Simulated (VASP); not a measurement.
# W (P6_3/mmc) in VASP: single point with PBE

Aim: the single point of W with PBE.

Everything below comes from runs of VASP 6.6.1. Logs are shortened: lines on timing, memory, paths and dates and some standing lists are left out, and cuts for length are marked.

### 1 The cell of the first run

It takes space group P6_3/mmc (No. 194, hexagonal). The conventional cell has a = 2.787 Å, b = 2.787 Å, c = 4.951 Å, α = 90.00°, β = 90.00°, γ = 120.00°. Within 3.7 Å of W (site symmetry -6m2) lie 12 W at 2.79 to 2.95 Å.

This isn't the form of W at room conditions, which is bcc.

### 2 Single point, PBE, non-collinear spin, zero start, spin-orbit coupling (16.65 Å³/atom)

File INCAR:

```
SYSTEM = W
PREC = Accurate
ENCUT = 500
EDIFF = 1E-6
ISMEAR = 0
SIGMA = 0.05
LREAL = .False.
LASPH = .True.
NELM = 200
ALGO = Normal
ISIF = 2
LWAVE = .False.
LCHARG = .True.
MAGMOM = 0 0 0 0 0 0
LORBIT = 11
LSORBIT = .True.
GGA_COMPAT = .False.
LORBMOM = .True.
LMAXMIX = 4
GGA = PE
LVHAR = .True.
NBANDS = 40
```

File KPOINTS:

```
regular mesh
0
Gamma
  18 18 8
  0 0 0
```

File POSCAR:

```
W
1.0
    2.7867037760      0.0000000000      0.0000000000
   -1.3933518880      2.4133562629      0.0000000000
    0.0000000000      0.0000000000      4.9508304669
W
2
Direct
    0.3333333333      0.6666666667      0.7500000000
    0.6666666667      0.3333333333      0.2500000000
```

Potentials or basis: VASP PAW PBE potentials, release 64 (W_sv).

On the command line:

```sh
cat potpaw_PBE.64/W_sv/POTCAR > POTCAR
mpirun -np 1 vasp_ncl > vasp.out
```

OUTCAR:

```text
SYSTEM = W
   PREC = Accurate
   ENCUT = 500
   EDIFF = 1E-6
   ISMEAR = 0
   LREAL = .False.
   LASPH = .True.
   NELM = 200
   ISIF = 2
   LORBIT = 11
   LSORBIT = .True.
   GGA = PE

 ion  position               nearest neighbor table
   1  0.333  0.667  0.750-   2 2.95   2 2.95   2 2.95   2 2.95   2 2.95   2 2.95
   2  0.667  0.333  0.250-   1 2.95   1 2.95   1 2.95   1 2.95   1 2.95   1 2.95

  LATTYP: Found a hexagonal cell.
 ALAT       =     2.7867037760
 C/A-ratio  =     1.7765901455

  Lattice vectors:

 A1 = (   2.7867037760,   0.0000000000,   0.0000000000)
 A2 = (  -1.3933518880,   2.4133562629,   0.0000000000)
 A3 = (   0.0000000000,   0.0000000000,   4.9508304669)

Analysis of symmetry for initial positions (statically):
=====================================================================
 Subroutine PRICEL returns:
 Original cell was already a primitive cell.

 Routine SETGRP: Setting up the symmetry group for a
 hexagonal supercell.

 Subroutine GETGRP returns: Found 24 space group operations
 (whereof 12 operations were pure point group operations)
 out of a pool of 24 trial point group operations.

The static configuration has the point symmetry D_3d.
 The point group associated with its full space group is D_6h.

Analysis of symmetry for dynamics (positions and initial velocities):
=====================================================================
 Subroutine PRICEL returns:
 Original cell was already a primitive cell.

 Routine SETGRP: Setting up the symmetry group for a
 hexagonal supercell.

 Subroutine GETGRP returns: Found 24 space group operations
 (whereof 12 operations were pure point group operations)
 out of a pool of 24 trial point group operations.

The dynamic configuration has the point symmetry D_3d.
 The point group associated with its full space group is D_6h.

Analysis of structural, dynamic, and magnetic symmetry:
=====================================================================
 Subroutine PRICEL returns:
 Original cell was already a primitive cell.

 Routine SETGRP: Setting up the symmetry group for a
 hexagonal supercell.

 Subroutine GETGRP returns: Found 24 space group operations
 (whereof 12 operations were pure point group operations)
 out of a pool of 24 trial point group operations.

The overall configuration has the point symmetry D_3d.
 The point group associated with its full space group is D_6h.
[... 1212 lines left out ...]
     -0.00000      1.60890      3.71312        -0.000000     -0.000000      0.000000
      1.39335      0.80445      1.23771         0.000000      0.000000     -0.000000
 -----------------------------------------------------------------------------------
    total drift:                               -0.000000     -0.000000     -0.000000

  FREE ENERGIE OF THE ION-ELECTRON SYSTEM (eV)
  ---------------------------------------------------
  free  energy   TOTEN  =       -26.6262715566 eV

  energy  without entropy=      -26.6237786846  energy(sigma->0) =      -26.62502512

 orbital moment (x)

 # of ion     p       d       tot
 ----------------------------------------
  1         0.000  -0.000  -0.000
  2         0.000  -0.000  -0.000
 ----------------------------------------
            0.000  -0.000  -0.000

 orbital moment (y)

 # of ion     p       d       tot
 ----------------------------------------
  1        -0.000  -0.000  -0.000
  2        -0.000   0.000   0.000
 ----------------------------------------
           -0.000  -0.000  -0.000

 orbital moment (z)

 # of ion     p       d       tot
 ----------------------------------------
  1         0.000   0.000   0.000
  2         0.000   0.000   0.000
 ----------------------------------------
            0.000   0.000   0.000

 Spin-Orbit-Coupling matrix elements

 Ion:    1  E_soc:     -1.7057752
 l=   1
     0.0000000    -0.2314272    -0.2317334
    -0.2314272     0.0000000    -0.2314272
    -0.2317334    -0.2314272     0.0000000
 l=   2
     0.0000000    -0.0095730     0.0000000    -0.0095730    -0.0463171
    -0.0095730     0.0000000    -0.0322605    -0.0091696    -0.0095730
     0.0000000    -0.0322605     0.0000000    -0.0322605     0.0000000
    -0.0095730    -0.0091696    -0.0322605     0.0000000    -0.0095730
    -0.0463171    -0.0095730     0.0000000    -0.0095730     0.0000000
 l=   3
     0.0000000     0.0000000     0.0000000     0.0000000     0.0000000     0.0000000     0.0000000
     0.0000000     0.0000000     0.0000000     0.0000000     0.0000000     0.0000000     0.0000000
     0.0000000     0.0000000     0.0000000     0.0000000     0.0000000     0.0000000     0.0000000
     0.0000000     0.0000000     0.0000000     0.0000000     0.0000000     0.0000000     0.0000000
     0.0000000     0.0000000     0.0000000     0.0000000     0.0000000     0.0000000     0.0000000
     0.0000000     0.0000000     0.0000000     0.0000000     0.0000000     0.0000000     0.0000000
     0.0000000     0.0000000     0.0000000     0.0000000     0.0000000     0.0000000     0.0000000

 Ion:    2  E_soc:     -1.7057752
 l=   1
     0.0000000    -0.2314272    -0.2317334
    -0.2314272     0.0000000    -0.2314272
    -0.2317334    -0.2314272     0.0000000
 l=   2
     0.0000000    -0.0095730     0.0000000    -0.0095730    -0.0463171
    -0.0095730     0.0000000    -0.0322605    -0.0091696    -0.0095730
     0.0000000    -0.0322605     0.0000000    -0.0322605     0.0000000
    -0.0095730    -0.0091696    -0.0322605     0.0000000    -0.0095730
    -0.0463171    -0.0095730     0.0000000    -0.0095730     0.0000000
 l=   3
     0.0000000     0.0000000     0.0000000     0.0000000     0.0000000     0.0000000     0.0000000
     0.0000000     0.0000000     0.0000000     0.0000000     0.0000000     0.0000000     0.0000000
     0.0000000     0.0000000     0.0000000     0.0000000     0.0000000     0.0000000     0.0000000
     0.0000000     0.0000000     0.0000000     0.0000000     0.0000000     0.0000000     0.0000000
     0.0000000     0.0000000     0.0000000     0.0000000     0.0000000     0.0000000     0.0000000
     0.0000000     0.0000000     0.0000000     0.0000000     0.0000000     0.0000000     0.0000000
     0.0000000     0.0000000     0.0000000     0.0000000     0.0000000     0.0000000     0.0000000

 total charge

# of ion       s       p       d       tot
------------------------------------------
    1        2.404   6.312   3.309  12.026
    2        2.404   6.312   3.309  12.026
--------------------------------------------------
tot          4.808  12.625   6.618  24.052

 magnetization (x)

# of ion       s       p       d       tot
------------------------------------------
    1        0.000  -0.000   0.000  -0.000
    2        0.000   0.000   0.000   0.000
--------------------------------------------------
tot          0.000  -0.000   0.000  -0.000

 magnetization (y)

# of ion       s       p       d       tot
------------------------------------------
    1        0.000   0.000   0.000   0.000
    2        0.000   0.000   0.000   0.000
--------------------------------------------------
tot          0.000   0.000   0.000   0.000

 magnetization (z)

# of ion       s       p       d       tot
------------------------------------------
    1        0.000   0.000   0.000   0.000
    2        0.000   0.000   0.000   0.000
--------------------------------------------------
tot          0.000   0.000   0.000   0.000
```

stdout:

```text
POSCAR found type information on POSCAR W
 POSCAR found :  1 types and       2 ions
 scaLAPACK will be used
 LDA part: xc-table for (Slater+PW92), standard interpolation
 POSCAR, INCAR and KPOINTS ok, starting setup
 FFT: planning ... GRIDC
 FFT: planning ... GRID_SOFT
 FFT: planning ... GRID
 WAVECAR not read
 entering main loop
```

Run time: 8.6 min. Hardware: 1 thread of Intel Xeon 8259CL, shared host; peak memory 0.42 GiB.

What came out:

| Quantity | Value |
| --- | --- |
| Free energy | -26.6263 eV |
| Pressure | -0.6 GPa |
| Net moment | 0.00 μB per cell |
| Valence electrons inside the program's atomic spheres | W 12.03 |

Stress tensor (GPa, compression positive):
```
-0.53  0.00  0.00
 0.00 -0.53  0.00
 0.00  0.00 -0.89
```

Moments on the atoms (μB; x, y, z):
```
W   0.00 0.00 0.00
W   0.00 0.00 0.00
```
